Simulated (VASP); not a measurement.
K2FeO3:

```
K Fe O
1.0
     5.98747    0.00000    0.00000
    -2.99374    5.18530    0.00000
     0.00000    0.00000    3.47243
K Fe O
2 1 3
Direct
  0.66667 0.33333 0.50000
  0.33333 0.66667 0.50000
  0.00000 0.00000 0.50000
  0.00000 0.50000 0.00000
  0.50000 0.50000 0.00000
  0.50000 0.00000 0.00000
```

The cell was generated, and may not be a known phase.

```yaml
Program: VASP 6.6.1
Task: relaxation of cell and atoms
Functional: PBE
Potentials_or_basis: VASP PAW PBE potentials, release 64 (K_sv, Fe, O)
Cutoff: 600 eV
k_mesh: 3 × 3 × 6
Occupations: gaussian, width 0.1 eV
Spin: collinear spin, ferromagnetic start
Starting_moments: "[0.0, 0.0, 4.0, 0.0, 0.0, 0.0] μB"
```

At the start: pressure 5.9 GPa; volume 17.97 Å³/atom.

Problem. Where does the relaxation end?

Solution. Over 5 steps the energy falls by 61.5 meV/atom and the volume is 21.29 Å³/atom (+18.5 %); space group P6/mmm (No. 191, to 0.1 Å) before and after; moment 0.79 μB per cell.

The path:
```csv
step,energy change (eV),largest force (eV/Å),pressure (GPa),volume (Å³)
1,0.0000,0.0000,5.88,107.81
2,-0.2900,0.0000,2.35,118.41
3,-0.3668,0.0000,-0.17,128.39
4,-0.3669,0.0000,-0.08,127.95
5,-0.3687,0.0000,-0.10,127.75
```

Final structure:
```cif
data_structure
_symmetry_space_group_name_H-M 'P 1'
_symmetry_Int_Tables_number 1
_cell_length_a 6.2554
_cell_length_b 6.2554
_cell_length_c 3.7698
_cell_angle_alpha 90.000
_cell_angle_beta 90.000
_cell_angle_gamma 120.000
_cell_volume 127.75
loop_
_atom_site_label
_atom_site_type_symbol
_atom_site_fract_x
_atom_site_fract_y
_atom_site_fract_z
_atom_site_occupancy
K1 K 0.66667 0.33333 0.50000 1
K2 K 0.33333 0.66667 0.50000 1
Fe1 Fe 0.00000 0.00000 0.50000 1
O1 O 0.00000 0.50000 0.00000 1
O2 O 0.50000 0.50000 0.00000 1
O3 O 0.50000 0.00000 0.00000 1
```

Caveat: the k points lie up to 0.39 Å⁻¹ apart in the final cell; the volume moved by over 15 % at a fixed basis, so the end points are rough; a cell with one magnetic atom can't hold antiferromagnetic order, which such compounds often take.

The PBE cell relaxation behind this (6 atoms in its input) took 14 min on one MPI rank of virtual AMD Turin. Command: `mpirun -np 1 vasp_std > vasp.out`. The host was shared with other jobs, which can slow a run.
